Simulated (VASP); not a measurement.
# SiC (P6_3mc) in VASP: a series of runs

Runs on SiC. Level: r2SCAN. Tasks: single point.

All numbers are computed with VASP 6.6.1; they aren't measurements. Logs are shortened: lines on timing, memory, paths and dates and some standing lists are left out, and cuts for length are marked.

## (1) The cell of the first run

The structure is hexagonal, space group P6_3mc (No. 186). Conventional cell: a = 3.054 Å, b = 3.054 Å, c = 5.011 Å, α = 90.00°, β = 90.00°, γ = 120.00°. Within 2.5 Å of Si (site symmetry 3m) lie 4 C at 1.87 to 1.88 Å. Within 2.5 Å of C (site symmetry 3m) lie 4 Si at 1.87 to 1.88 Å.

## (2) Single point, r2SCAN

The input, POSCAR:

```
SiC
1.0
    3.0543953415      0.0000000000      0.0000000000
   -1.5271976708      2.6451839590      0.0000000000
    0.0000000000      0.0000000000      5.0108894479
Si C
2 2
Direct
    0.3333333333      0.6666666667      0.0045516916
    0.6666666667      0.3333333333      0.5045516916
    0.3333333333      0.6666666667      0.3804483084
    0.6666666667      0.3333333333      0.8804483084
```

The input, INCAR.step1:

```
SYSTEM = SiC
PREC = Accurate
ENCUT = 660
ISMEAR = 0
SIGMA = 0.01
LREAL = .False.
LASPH = .True.
NELM = 120
NBANDS = 16
GGA = PE
ALGO = Normal
EDIFF = 1E-5
LWAVE = .True.
LCHARG = .False.
GGA_COMPAT = .False.
```

The input, INCAR.step2:

```
SYSTEM = SiC
PREC = Accurate
ENCUT = 660
EDIFF = 1E-6
ISMEAR = 0
SIGMA = 0.01
LREAL = .False.
LASPH = .True.
NELM = 120
ALGO = Normal
ISIF = 2
LWAVE = .False.
LCHARG = .False.
METAGGA = R2SCAN
LMIXTAU = .True.
NBANDS = 16
ISTART = 1
GGA_COMPAT = .False.
```

The input, KPOINTS:

```
Automatic mesh
0
Gamma
  6 6 4
  0 0 0
```

Potentials or basis: VASP PAW PBE potentials, release 64 (Si, C).

Started as:

```
> cat potpaw_PBE.64/Si/POTCAR potpaw_PBE.64/C/POTCAR > POTCAR
> cp INCAR.step1 INCAR
> mpirun -np 1 vasp_std > vasp.out
> cp INCAR.step2 INCAR
> mpirun -np 1 vasp_std > vasp.out
```

OUTCAR:

```text
SYSTEM = SiC
   PREC = Accurate
   ENCUT = 660
   EDIFF = 1E-6
   ISMEAR = 0
   LREAL = .False.
   LASPH = .True.
   NELM = 120
   ISIF = 2
   METAGGA = R2SCAN
   ISTART = 1

 ion  position               nearest neighbor table
   1  0.333  0.667  0.005-   4 1.87   4 1.87   4 1.87   3 1.88   2 3.06   2 3.06   2 3.06   2 3.06
                             2 3.06   2 3.06
   2  0.667  0.333  0.505-   3 1.87   3 1.87   3 1.87   4 1.88   1 3.06   1 3.06   1 3.06   1 3.06
                             1 3.06   1 3.06
   3  0.333  0.667  0.380-   2 1.87   2 1.87   2 1.87   1 1.88
   4  0.667  0.333  0.880-   1 1.87   1 1.87   1 1.87   2 1.88

  LATTYP: Found a hexagonal cell.
 ALAT       =     3.0543953415
 C/A-ratio  =     1.6405503832

  Lattice vectors:

 A1 = (   3.0543953415,   0.0000000000,   0.0000000000)
 A2 = (  -1.5271976708,   2.6451839590,   0.0000000000)
 A3 = (   0.0000000000,   0.0000000000,   5.0108894479)

Analysis of symmetry for initial positions (statically):
=====================================================================
 Subroutine PRICEL returns:
 Original cell was already a primitive cell.

 Routine SETGRP: Setting up the symmetry group for a
 hexagonal supercell.

 Subroutine GETGRP returns: Found 12 space group operations
 (whereof  6 operations were pure point group operations)
 out of a pool of 24 trial point group operations.

The static configuration has the point symmetry C_3v.
 The point group associated with its full space group is C_6v.

Analysis of symmetry for dynamics (positions and initial velocities):
=====================================================================
 Subroutine PRICEL returns:
 Original cell was already a primitive cell.

 Routine SETGRP: Setting up the symmetry group for a
 hexagonal supercell.

 Subroutine GETGRP returns: Found 12 space group operations
 (whereof  6 operations were pure point group operations)
 out of a pool of 24 trial point group operations.

The dynamic configuration has the point symmetry C_3v.
 The point group associated with its full space group is C_6v.

 Subroutine INISYM returns: Found 12 space group operations
 (whereof  6 operations are pure point group operations),
 and found     1 'primitive' translations

----------------------------------------------------------------------------------------

                                     Primitive cell

  volume of cell :      40.4852

  direct lattice vectors                    reciprocal lattice vectors
     3.054395341  0.000000000  0.000000000     0.327397042  0.189022770  0.000000000
    -1.527197671  2.645183959  0.000000000     0.000000000  0.378045541  0.000000000
     0.000000000  0.000000000  5.010889448     0.000000000  0.000000000  0.199565369

  length of vectors
     3.054395341  3.054395342  5.010889448     0.378045541  0.378045541  0.199565369

  position of ions in fractional coordinates (direct lattice)
     0.333333333  0.666666667  0.004551692
     0.666666667  0.333333333  0.504551692
     0.333333333  0.666666667  0.380448308
     0.666666667  0.333333333  0.880448308

  ion indices of the primitive-cell ions
   primitive index   ion index
                 1           1
                 2           2
                 3           3
                 4           4

----------------------------------------------------------------------------------------

 KPOINTS: Automatic mesh

Automatic generation of k-mesh.
 Grid dimensions read from file:
 generate k-points for:    6    6    4

 Generating k-lattice:

  Cartesian coordinates                     Fractional coordinates (reciprocal lattice)
     0.054566174  0.031503795  0.000000000     0.166666667  0.000000000  0.000000000
     0.000000000  0.063007590  0.000000000     0.000000000  0.166666667  0.000000000
     0.000000000  0.000000000  0.049891342     0.000000000  0.000000000  0.250000000

  Length of vectors
     0.063007590  0.063007590  0.049891342

  Shift w.r.t. Gamma in fractional coordinates (k-lattice)
     0.000000000  0.000000000  0.000000000

 Subroutine IBZKPT returns following result:
 ===========================================

 Found     21 irreducible k-points:

 Following reciprocal coordinates:
            Coordinates               Weight
  0.000000  0.000000  0.000000      1.000000
  0.166667 -0.000000  0.000000      6.000000
  0.333333 -0.000000  0.000000      6.000000
  0.500000 -0.000000  0.000000      3.000000
  0.166667  0.166667  0.000000      6.000000
  0.333333  0.166667  0.000000     12.000000
[... 13 lines left out ...]
  0.333333  0.166667  0.500000     12.000000
  0.333333  0.333333  0.500000      2.000000
   k-points           NKPTS =     21   k-points in BZ     NKDIM =     21   number of bands    NBANDS=     16
   number of dos      NEDOS =    301   number of ions     NIONS =      4
   total plane-waves  NPLWV =  32928
   dimension x,y,z NGX =    28 NGY =   28 NGZ =   42
   dimension x,y,z NGXF=    56 NGYF=   56 NGZF=   84
   ions per type =               2   2
   NGX,Y,Z   is equivalent  to a cutoff of  15.24, 15.24, 13.93 a.u.
   NGXF,Y,Z  is equivalent  to a cutoff of  30.48, 30.48, 27.87 a.u.
 SYSTEM =  SiC
   PREC   = accura    normal or accurate (medium, high low for compatibility)
   ISTART =      1    job   : 0-new  1-cont  2-samecut
   ICHARG =      0    charge: 1-file 2-atom 10-const
   ISPIN  =      1    spin polarized calculation?
   LNONCOLLINEAR =      F non collinear calculations
   LSORBIT =      F    spin-orbit coupling
   LASPH  =      T    aspherical Exc in radial PAW
   ENCUT  =  660.0 eV  48.51 Ry    6.96 a.u.   6.40  6.40 10.50*2*pi/ulx,y,z
   NELM   =    120;   NELMIN=  2; NELMDL=  0     # of ELM steps
   EDIFF  = 0.1E-05   stopping-criterion for ELM
   LREAL  =      F    real-space projection
   EDIFFG = 0.1E-04   stopping-criterion for IOM
   NSW    =      0    number of steps for IOM
   IBRION =     -1    ionic relax: 0-MD 1-quasi-New 2-CG
   NFREE  =      0    steps in history (QN), initial steepest desc. (CG)
   ISIF   =      2    stress and relaxation
   ISYM   =      2    0-nonsym 1-usesym 2-fastsym
   POTIM  = 0.5000    time-step for ionic-motion
   TEBEG  =    0.0;   TEEND  =   0.0 temperature during run
   PSTRESS=    0.0 pullay stress
   NELECT =      16.0000    total number of electrons
   NUPDOWN=      -1.0000    fix difference up-down
   EMIN   =  10.00;   EMAX   =-10.00  energy-range for DOS
   EFERMI =   0.00;   METHOD = LEGACY
   ISMEAR =     0;   SIGMA  =   0.01  broadening in eV -4-tet -1-fermi 0-gaus
   EFERMI_NEDOS =   21; number of points for ismear=-14 and -15
   IALGO  =     38    algorithm
   IMIX   =      4    mixing-type and parameters
     AMIX     =   0.40;   BMIX     =  1.00
     AMIX_MAG =   1.60;   BMIX_MAG =  1.00
  volume/ion in A,a.u.               =      10.12        68.30
  Fermi-wavevector in a.u.,A,eV,Ry     =   1.201387  2.270292 19.637699  1.443330
  Thomas-Fermi vector in A             =   2.337197
   LORBIT       =      0    0 simple, 1 ext, 2 COOP (PROOUT), +10 PAW based schemes
   METAGGA = R2SCAN    functional components
   LHFCALC =     F    Hartree Fock is set to
   AEXX    =    0.0000 exact exchange contribution
   IVDW    =     0    specifies the selected vdW correction
   LEPSILON=     F    determine dielectric tensor
   LRPA    =     F    only Hartree local field effects (RPA)
 non-spin polarized calculation
 Gauss-broadening in eV      SIGMA  =   0.01
  energy-cutoff  :      660.00
  volume of cell :       40.49
 maximum number of plane-waves:      1578
 NGX is ok and might be reduce to    28

 number of electron      16.0000000 magnetization

 Free energy of the ion-electron system (eV)
  ---------------------------------------------------
  ext. energy  EPLUGINS =         0.00000000
  ---------------------------------------------------
  free energy    TOTEN  =       -38.62534628 eV

  energy without entropy =      -38.62534628  energy(sigma->0) =      -38.62534628

 E-fermi :   8.4993     XC(G=0): -12.0223

 val. band max:        8.3845608120   @ k =   0.0000   0.0000   0.0000
 cond. band min:      11.0173877027   @ k =   0.3333   0.3333   0.0000
 fundamental gap:      2.6328268908
 Fermi energy:         8.4992530761

 k-point     1 :       0.0000    0.0000    0.0000
  band No.  band energies     occupation
      1      -8.1397      2.00000
      2      -4.4282      2.00000
      3      -0.7254      2.00000
      4       6.9863      2.00000
      5       6.9863      2.00000
      6       8.2784      2.00000
[... 8 lines left out ...]
     15      18.1228      0.00000
     16      20.5041      0.00000

 k-point     2 :       0.1667   -0.0000    0.0000
  band No.  band energies     occupation
      1      -7.6355      2.00000
      2      -4.0110      2.00000
      3      -0.2626      2.00000
      4       4.7324      2.00000
      5       6.2578      2.00000
      6       6.7361      2.00000
[... 8 lines left out ...]
     15      18.7651      0.00000
     16      19.1052      0.00000

 k-point     3 :       0.3333   -0.0000    0.0000
  band No.  band energies     occupation
      1      -6.1994      2.00000
      2      -3.0421      2.00000
      3       0.6511      2.00000
      4       1.8509      2.00000
      5       3.7927      2.00000
      6       5.2542      2.00000
[... 8 lines left out ...]
     15      20.3224      0.00000
     16      21.6877      0.00000

 k-point     4 :       0.5000   -0.0000    0.0000
  band No.  band energies     occupation
      1      -4.6751      2.00000
      2      -3.1638      2.00000
      3       0.2649      2.00000
      4       1.7919      2.00000
      5       2.6902      2.00000
      6       4.8611      2.00000
[... 8 lines left out ...]
     15      19.7596      0.00000
     16      22.0661      0.00000
[... 267 lines left out ...]
 k-point    19 :       0.1667    0.1667    0.5000
  band No.  band energies     occupation
      1      -5.4637      2.00000
      2      -5.4637      2.00000
      3       2.7457      2.00000
      4       2.7457      2.00000
      5       5.2063      2.00000
      6       5.2063      2.00000
[... 8 lines left out ...]
     15      19.5687      0.00000
     16      19.5687      0.00000

 k-point    20 :       0.3333    0.1667    0.5000
  band No.  band energies     occupation
      1      -3.9478      2.00000
      2      -3.9478      2.00000
      3       0.5393      2.00000
      4       0.5393      2.00000
      5       4.0774      2.00000
      6       4.0774      2.00000
[... 8 lines left out ...]
     15      21.1851      0.00000
     16      21.1851      0.00000

 k-point    21 :       0.3333    0.3333    0.5000
  band No.  band energies     occupation
      1      -3.1854      2.00000
      2      -3.1854      2.00000
      3       0.3279      2.00000
      4       0.3279      2.00000
      5       2.4529      2.00000
      6       2.4529      2.00000
[... 8 lines left out ...]
     15      20.8861      0.00000
     16      20.8861      0.00000

------------------------ aborting loop because EDIFF is reached ----------------------------------------

  FORCE on cell =-STRESS in cart. coord.  units (eV):
  Direction    XX          YY          ZZ          XY          YZ          ZX
  --------------------------------------------------------------------------------------
  -------------------------------------------------------------------------------------
  Total        1.1543101      1.1543101      1.1618113     -0.0000000     -0.0000000      0.0000000
  in kB       45.6811606     45.6811606     45.9780146     -0.0000000     -0.0000000      0.0000000
  external PRESSURE =      45.7801119 kB  Pullay stress =       0.0000000 kB

 VOLUME and BASIS-vectors are now :
 -----------------------------------------------------------------------------
  energy-cutoff  :      660.00
  volume of cell :       40.49
      direct lattice vectors                 reciprocal lattice vectors
     3.054395341  0.000000000  0.000000000     0.327397042  0.189022770  0.000000000
    -1.527197671  2.645183959  0.000000000     0.000000000  0.378045541  0.000000000
     0.000000000  0.000000000  5.010889448     0.000000000  0.000000000  0.199565369

 POSITION                                       TOTAL-FORCE (eV/Angst)
 -----------------------------------------------------------------------------------
     -0.00000      1.76346      0.02281         0.000000     -0.000000     -0.000650
      1.52720      0.88173      2.52825        -0.000000      0.000000     -0.000650
     -0.00000      1.76346      1.90638        -0.000000      0.000000      0.000650
      1.52720      0.88173      4.41183         0.000000     -0.000000      0.000650
 -----------------------------------------------------------------------------------
    total drift:                               -0.000000      0.000000      0.000086

  FREE ENERGIE OF THE ION-ELECTRON SYSTEM (eV)
  ---------------------------------------------------
  free  energy   TOTEN  =       -38.6253462760 eV

  energy  without entropy=      -38.6253462760  energy(sigma->0) =      -38.62534628
```

Run time: 78 s. Hardware: 1 thread of Intel Xeon 8481C, shared host; peak memory 0.18 GiB.

What came out:

```yaml
Free_energy: -38.6253 eV
Pressure: 4.6 GPa
Band_gap_on_the_k_mesh: 2.63 eV (least direct gap 4.53 eV)
```

Caveat: the cell stands under pressure; the PAW data sets were made with another functional, which shifts forces and pressure a little. A k mesh can miss the band edges.

## (3) Single point, r2SCAN

The input, POSCAR:

```
SiC
1.0
    3.0543953478      0.0000000000      0.0000000000
   -1.5271976739      2.6451839644      0.0000000000
    0.0000000000      0.0000000000      5.0108895321
Si C
2 2
Direct
    0.3333333333      0.6666666667      0.0045516919
    0.6666666667      0.3333333333      0.5045516919
    0.3333333333      0.6666666667      0.3804483081
    0.6666666667      0.3333333333      0.8804483081
```

The input, INCAR.step1:

```
PREC = Accurate ; ENCUT = 660
ISMEAR = 0 ; SIGMA = 0.01
LREAL = F ; LASPH = T
NELM = 120 ; NBANDS = 16
GGA = PE ; ALGO = Normal
EDIFF = 1E-5 ; LWAVE = T
LCHARG = F ; GGA_COMPAT = F
```

The input, INCAR.step2:

```
PREC = Accurate ; ENCUT = 660
EDIFF = 1E-6 ; ISMEAR = 0
SIGMA = 0.01 ; LREAL = F
LASPH = T ; NELM = 120
ALGO = Normal ; ISIF = 2
LWAVE = F ; LCHARG = F
METAGGA = R2SCAN ; LMIXTAU = T
NBANDS = 16 ; ISTART = 1
GGA_COMPAT = F
```

The input, KPOINTS:

```
Automatic mesh
0
Gamma
  6 6 4
```

Potentials or basis: VASP PAW PBE potentials, release 64 (Si, C).

Started as:

```
> cat potpaw_PBE.64/Si/POTCAR potpaw_PBE.64/C/POTCAR > POTCAR
> cp INCAR.step1 INCAR
> mpirun -np 1 vasp_std > vasp.out
> cp INCAR.step2 INCAR
> mpirun -np 1 vasp_std > vasp.out
```

Wall time 80 s (1 thread of Intel Xeon (Emerald Rapids), shared host); peak memory 0.18 GiB.

It converged, with:

```
Free energy            : -38.6253 eV
Pressure               : 4.6 GPa
Band gap on the k mesh : 2.63 eV (least direct gap 4.53 eV)
```

Levels at points of the mesh, in eV from the valence-band top:
| k point | band 6 | band 7 | band 8 | band 9 | band 10 | band 11 |
| --- | --- | --- | --- | --- | --- | --- |
| (0.00, 0.00, 0.00) | -0.11 | 0.00 | 0.00 | 5.56 | 7.02 | 7.32 |
| (0.50, 0.00, 0.00) | -3.52 | -3.42 | -1.26 | 3.27 | 4.70 | 7.64 |
| (0.00, 0.00, 0.50) | -0.76 | -0.76 | -0.76 | 6.69 | 6.69 | 8.01 |
| (0.50, 0.00, 0.50) | -2.59 | -2.46 | -2.46 | 3.78 | 3.78 | 5.90 |

Caveat: the cell stands under pressure; the PAW data sets were made with another functional, which shifts forces and pressure a little. A k mesh can miss the band edges.
